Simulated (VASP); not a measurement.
# GaSb (F-43m) in VASP: single point with PBE

Aim: the single point of GaSb with PBE.

All numbers are computed with VASP 6.6.1; they aren't measurements. Logs are shortened: lines on timing, memory, paths and dates and some standing lists are left out, and cuts for length are marked.

**1. The cell of the first run**

The structure is cubic, space group F-43m (No. 216). Conventional cell: a = 6.215 Å, b = 6.215 Å, c = 6.215 Å, α = 90.00°, β = 90.00°, γ = 90.00°. Within 3.5 Å of Ga (site symmetry -43m) lie 4 Sb at 2.69 Å. Sb (site symmetry -43m) has 4 Ga at 2.69 Å within 3.5 Å.

**2. Single point, PBE**

Contents of POSCAR:

```
GaSb
1.0
    0.0000000000      3.1072501448      3.1072501448
    3.1072501448      0.0000000000      3.1072501448
    3.1072501448      3.1072501448      0.0000000000
Ga Sb
1 1
Direct
    0.0000000000      0.0000000000      0.0000000000
    0.2500000000      0.2500000000      0.2500000000
```

Contents of INCAR.step1:

```
PREC = Accurate
ENCUT = 400
EDIFF = 1E-6
ISMEAR = 0
SIGMA = 0.1
LREAL = F
LASPH = T
NELM = 120
ALGO = Normal
ISIF = 2
LWAVE = F
LCHARG = T
GGA = PE
NBANDS = 16
GGA_COMPAT = F
NEDOS = 2001
LORBIT = 11
```

Contents of KPOINTS.step1:

```
Automatic mesh
0
Gamma
  12 12 12
```

Contents of INCAR.step2:

```
PREC = Accurate
ENCUT = 400
EDIFF = 1E-6
ISMEAR = -5
SIGMA = 0.1
LREAL = F
LASPH = T
NELM = 120
ALGO = Normal
ISIF = 2
LWAVE = F
LCHARG = F
GGA = PE
LORBIT = 11
NEDOS = 2001
ICHARG = 11
GGA_COMPAT = F
```

Contents of KPOINTS.step2:

```
Automatic mesh
0
Gamma
  18 18 18
```

Potentials or basis: VASP PAW PBE potentials, release 64 (Ga_d, Sb).

The run is started by

```
$ cat potpaw_PBE.64/Ga_d/POTCAR potpaw_PBE.64/Sb/POTCAR > POTCAR
$ cp INCAR.step1 INCAR
$ cp KPOINTS.step1 KPOINTS
$ mpirun -np 1 vasp_std > vasp.out
$ cp INCAR.step2 INCAR
$ cp KPOINTS.step2 KPOINTS
$ mpirun -np 1 vasp_std > vasp.out
```

OUTCAR:

```text
PREC = Accurate
   ENCUT = 400
   EDIFF = 1E-6
   ISMEAR = -5
   LREAL = F
   LASPH = T
   NELM = 120
   ISIF = 2
   GGA = PE
   LORBIT = 11
   ICHARG = 11

 ion  position               nearest neighbor table
   1  0.000  0.000  0.000-   2 2.69   2 2.69   2 2.69   2 2.69
   2  0.250  0.250  0.250-   1 2.69   1 2.69   1 2.69   1 2.69

  LATTYP: Found a face centered cubic cell.
 ALAT       =     6.2145002896

  Lattice vectors:

 A1 = (   0.0000000000,   3.1072501448,   3.1072501448)
 A2 = (   3.1072501448,   0.0000000000,   3.1072501448)
 A3 = (   3.1072501448,   3.1072501448,   0.0000000000)

Analysis of symmetry for initial positions (statically):
=====================================================================
 Subroutine PRICEL returns:
 Original cell was already a primitive cell.

 Routine SETGRP: Setting up the symmetry group for a
 face centered cubic supercell.

 Subroutine GETGRP returns: Found 24 space group operations
 (whereof 24 operations were pure point group operations)
 out of a pool of 48 trial point group operations.

The static configuration has the point symmetry T_d .

Analysis of symmetry for dynamics (positions and initial velocities):
=====================================================================
 Subroutine PRICEL returns:
 Original cell was already a primitive cell.

 Routine SETGRP: Setting up the symmetry group for a
 face centered cubic supercell.

 Subroutine GETGRP returns: Found 24 space group operations
 (whereof 24 operations were pure point group operations)
 out of a pool of 48 trial point group operations.

The dynamic configuration has the point symmetry T_d .

 Subroutine INISYM returns: Found 24 space group operations
 (whereof 24 operations are pure point group operations),
 and found     1 'primitive' translations

----------------------------------------------------------------------------------------

                                     Primitive cell

  volume of cell :      60.0010

  direct lattice vectors                    reciprocal lattice vectors
     0.000000000  3.107250145  3.107250145    -0.160913984  0.160913984  0.160913984
     3.107250145  0.000000000  3.107250145     0.160913984 -0.160913984  0.160913984
     3.107250145  3.107250145  0.000000000     0.160913984  0.160913984 -0.160913984

  length of vectors
     4.394315296  4.394315296  4.394315296     0.278711196  0.278711196  0.278711196

  position of ions in fractional coordinates (direct lattice)
     0.000000000  0.000000000  0.000000000
     0.250000000  0.250000000  0.250000000

  ion indices of the primitive-cell ions
   primitive index   ion index
                 1           1
                 2           2

----------------------------------------------------------------------------------------

 KPOINTS: Automatic mesh

Automatic generation of k-mesh.
 Grid dimensions read from file:
 generate k-points for:   18   18   18

 Generating k-lattice:

  Cartesian coordinates                     Fractional coordinates (reciprocal lattice)
    -0.008939666  0.008939666  0.008939666     0.055555556  0.000000000  0.000000000
     0.008939666 -0.008939666  0.008939666     0.000000000  0.055555556  0.000000000
     0.008939666  0.008939666 -0.008939666     0.000000000  0.000000000  0.055555556

  Length of vectors
     0.015483955  0.015483955  0.015483955

  Shift w.r.t. Gamma in fractional coordinates (k-lattice)
     0.000000000  0.000000000  0.000000000

 TETIRR: Found    806 inequivalent tetrahedra from    34992

 Subroutine IBZKPT returns following result:
 ===========================================

 Found    195 irreducible k-points:

 Following reciprocal coordinates:
            Coordinates               Weight
  0.000000  0.000000  0.000000      1.000000
  0.055556  0.000000  0.000000      8.000000
  0.111111  0.000000  0.000000      8.000000
  0.166667  0.000000  0.000000      8.000000
  0.222222  0.000000  0.000000      8.000000
  0.277778  0.000000  0.000000      8.000000
[... 16 lines left out ...]
 -0.277778  0.055556  0.000000     24.000000
 -0.222222  0.055556  0.000000     24.000000
 [... further k-points ...]
   k-points           NKPTS =    195   k-points in BZ     NKDIM =    195   number of bands    NBANDS=     13
   number of dos      NEDOS =   2001   number of ions     NIONS =      2
   total plane-waves  NPLWV =  27000
   dimension x,y,z NGX =    30 NGY =   30 NGZ =   30
   dimension x,y,z NGXF=    60 NGYF=   60 NGZF=   60
   ions per type =               1   1
   NGX,Y,Z   is equivalent  to a cutoff of  11.35, 11.35, 11.35 a.u.
   NGXF,Y,Z  is equivalent  to a cutoff of  22.70, 22.70, 22.70 a.u.
 SYSTEM =  unknown system
   PREC   = accura    normal or accurate (medium, high low for compatibility)
   ISTART =      0    job   : 0-new  1-cont  2-samecut
   ICHARG =     11    charge: 1-file 2-atom 10-const
   ISPIN  =      1    spin polarized calculation?
   LNONCOLLINEAR =      F non collinear calculations
   LSORBIT =      F    spin-orbit coupling
   LASPH  =      T    aspherical Exc in radial PAW
   ENCUT  =  400.0 eV  29.40 Ry    5.42 a.u.   7.17  7.17  7.17*2*pi/ulx,y,z
   NELM   =    120;   NELMIN=  2; NELMDL=  0     # of ELM steps
   EDIFF  = 0.1E-05   stopping-criterion for ELM
   LREAL  =      F    real-space projection
   EDIFFG = 0.1E-04   stopping-criterion for IOM
   NSW    =      0    number of steps for IOM
   IBRION =     -1    ionic relax: 0-MD 1-quasi-New 2-CG
   NFREE  =      0    steps in history (QN), initial steepest desc. (CG)
   ISIF   =      2    stress and relaxation
   ISYM   =      2    0-nonsym 1-usesym 2-fastsym
   POTIM  = 0.5000    time-step for ionic-motion
   TEBEG  =    0.0;   TEEND  =   0.0 temperature during run
   PSTRESS=    0.0 pullay stress
   NELECT =      18.0000    total number of electrons
   NUPDOWN=      -1.0000    fix difference up-down
   EMIN   =  10.00;   EMAX   =-10.00  energy-range for DOS
   EFERMI =   0.00;   METHOD = LEGACY
   ISMEAR =    -5;   SIGMA  =   0.10  broadening in eV -4-tet -1-fermi 0-gaus
   EFERMI_NEDOS =   21; number of points for ismear=-14 and -15
   IALGO  =     38    algorithm
   IMIX   =      4    mixing-type and parameters
     AMIX     =   0.40;   BMIX     =  1.00
     AMIX_MAG =   1.60;   BMIX_MAG =  1.00
  volume/ion in A,a.u.               =      30.00       202.45
  Fermi-wavevector in a.u.,A,eV,Ry     =   1.095922  2.070991 16.341195  1.201044
  Thomas-Fermi vector in A             =   2.232254
   LORBIT       =     11    0 simple, 1 ext, 2 COOP (PROOUT), +10 PAW based schemes
   GGA     = PE    functional components
   LHFCALC =     F    Hartree Fock is set to
   AEXX    =    0.0000 exact exchange contribution
   IVDW    =     0    specifies the selected vdW correction
   LEPSILON=     F    determine dielectric tensor
   LRPA    =     F    only Hartree local field effects (RPA)
 non-spin polarized calculation
 Fermi weights with tetrahedron method with Bloechl corrections
  energy-cutoff  :      400.00
  volume of cell :       60.00
 maximum number of plane-waves:      1113
 NGX is ok and might be reduce to    30

 number of electron      18.0000017 magnetization

 Free energy of the ion-electron system (eV)
  ---------------------------------------------------
  ext. energy  EPLUGINS =         0.00000000
  ---------------------------------------------------
  free energy    TOTEN  =        -7.37179308 eV

  energy without entropy =       -7.37179308  energy(sigma->0) =       -7.37179308

 E-fermi :   4.4036     XC(G=0):  -8.8859

 val. band max:        4.4014480296   @ k =   0.0000   0.0000   0.0000
 cond. band min:       4.4014483650   @ k =   0.0000   0.0000   0.0000
 fundamental gap:      0.0000003354
 Fermi energy:         4.4036339208

 k-point     1 :       0.0000    0.0000    0.0000
  band No.  band energies     occupation
      1     -10.5447      2.00000
      2     -10.5447      2.00000
      3     -10.5447      2.00000
      4     -10.5010      2.00000
      5     -10.5010      2.00000
      6      -6.7590      2.00000
      7       4.1084      2.00000
      8       4.4014      2.00000
      9       4.4014      2.00000
     10       4.4014      0.00003
     11       7.1882      0.00000
     12       7.1882      0.00000
     13       7.1882      0.00000

 k-point     2 :       0.0556    0.0000    0.0000
  band No.  band energies     occupation
      1     -10.5455      2.00000
      2     -10.5445      2.00000
      3     -10.5445      2.00000
      4     -10.5011      2.00000
      5     -10.5011      2.00000
      6      -6.7290      2.00000
      7       3.4316      2.00000
      8       4.3488      2.00000
      9       4.3488      2.00000
     10       4.9086     -0.00000
     11       7.2615      0.00000
     12       7.2615      0.00000
     13       7.2762      0.00000

 k-point     3 :       0.1111    0.0000    0.0000
  band No.  band energies     occupation
      1     -10.5474      2.00000
      2     -10.5435      2.00000
      3     -10.5435      2.00000
      4     -10.5013      2.00000
      5     -10.5013      2.00000
      6      -6.6397      2.00000
      7       2.5669      2.00000
      8       4.2110      2.00000
      9       4.2110      2.00000
     10       5.2345      0.00000
     11       7.4532      0.00000
     12       7.4532      0.00000
     13       7.6152      0.00000

 k-point     4 :       0.1667    0.0000    0.0000
  band No.  band energies     occupation
      1     -10.5505      2.00000
      2     -10.5422      2.00000
      3     -10.5422      2.00000
      4     -10.5014      2.00000
      5     -10.5014      2.00000
      6      -6.4937      2.00000
      7       1.6932      2.00000
      8       4.0290      2.00000
      9       4.0290      2.00000
     10       5.2704      0.00000
     11       7.6980      0.00000
     12       7.6980      0.00000
     13       8.2228      0.00000

 k-point     5 :       0.2222    0.0000    0.0000
  band No.  band energies     occupation
      1     -10.5542      2.00000
      2     -10.5407      2.00000
      3     -10.5407      2.00000
      4     -10.5015      2.00000
      5     -10.5015      2.00000
      6      -6.2962      2.00000
      7       0.8496      2.00000
      8       3.8387      2.00000
      9       3.8387      2.00000
     10       5.1653      0.00000
     11       7.9238      0.00000
     12       7.9238      0.00000
     13       8.9869      0.00000
[... 257 lines left out ...]
 k-point    22 :      -0.3333    0.0556    0.0000
  band No.  band energies     occupation
      1     -10.5633      2.00000
      2     -10.5372      2.00000
      3     -10.5367      2.00000
      4     -10.5018      2.00000
      5     -10.5010      2.00000
      6      -5.6788      2.00000
      7      -0.8442      2.00000
      8       3.0683      2.00000
      9       3.5420      2.00000
     10       5.1637      0.00000
     11       8.1156      0.00000
     12       8.2253      0.00000
     13      10.6834      0.00000

 k-point    23 :      -0.2778    0.0556    0.0000
  band No.  band energies     occupation
      1     -10.5599      2.00000
      2     -10.5386      2.00000
      3     -10.5378      2.00000
      4     -10.5020      2.00000
      5     -10.5011      2.00000
      6      -5.9453      2.00000
      7      -0.1919      2.00000
      8       3.1862      2.00000
      9       3.7087      2.00000
     10       5.2731      0.00000
     11       8.0165      0.00000
     12       8.2148      0.00000
     13       9.9824      0.00000

 k-point    24 :      -0.2222    0.0556    0.0000
  band No.  band energies     occupation
      1     -10.5561      2.00000
      2     -10.5403      2.00000
      3     -10.5393      2.00000
      4     -10.5020      2.00000
      5     -10.5011      2.00000
      6      -6.1950      2.00000
      7       0.5525      2.00000
      8       3.3512      2.00000
      9       3.8965      2.00000
     10       5.3966      0.00000
     11       7.8516      0.00000
     12       8.0828      0.00000
     13       9.2715      0.00000

 [... further k-points ...]

------------------------ aborting loop because EDIFF is reached ----------------------------------------

  FORCE on cell =-STRESS in cart. coord.  units (eV):
  Direction    XX          YY          ZZ          XY          YZ          ZX
  --------------------------------------------------------------------------------------
  -------------------------------------------------------------------------------------
  Total       -0.0740134     -0.0740134     -0.0740134     -0.0000000      0.0000000     -0.0000000
  in kB       -1.9763423     -1.9763423     -1.9763423     -0.0000000      0.0000000     -0.0000000
  external PRESSURE =      -1.9763423 kB  Pullay stress =       0.0000000 kB

 VOLUME and BASIS-vectors are now :
 -----------------------------------------------------------------------------
  energy-cutoff  :      400.00
  volume of cell :       60.00
      direct lattice vectors                 reciprocal lattice vectors
     0.000000000  3.107250145  3.107250145    -0.160913984  0.160913984  0.160913984
     3.107250145  0.000000000  3.107250145     0.160913984 -0.160913984  0.160913984
     3.107250145  3.107250145  0.000000000     0.160913984  0.160913984 -0.160913984

 POSITION                                       TOTAL-FORCE (eV/Angst)
 -----------------------------------------------------------------------------------
      0.00000      0.00000      0.00000        -0.000000     -0.000000     -0.000000
      1.55363      1.55363      1.55363         0.000000      0.000000      0.000000
 -----------------------------------------------------------------------------------
    total drift:                               -0.000000     -0.000000     -0.000000

  FREE ENERGIE OF THE ION-ELECTRON SYSTEM (eV)
  ---------------------------------------------------
  free  energy   TOTEN  =        -7.3717930764 eV

  energy  without entropy=       -7.3717930764  energy(sigma->0) =       -7.37179308

 total charge

# of ion       s       p       d       tot
------------------------------------------
    1        0.913   0.722   9.957  11.592
    2        1.135   1.310   0.025   2.470
--------------------------------------------------
tot          2.047   2.032   9.982  14.062
```

Wall time 2.1 min (1 thread of Intel Xeon 8481C, shared host); peak memory 0.25 GiB.

What came out:

```yaml
Valence_electrons_inside_the_program's_atomic_spheres: Ga 11.59; Sb 2.47
```

Caveat: spin-orbit coupling is left out, which moves the levels of the heavy elements.
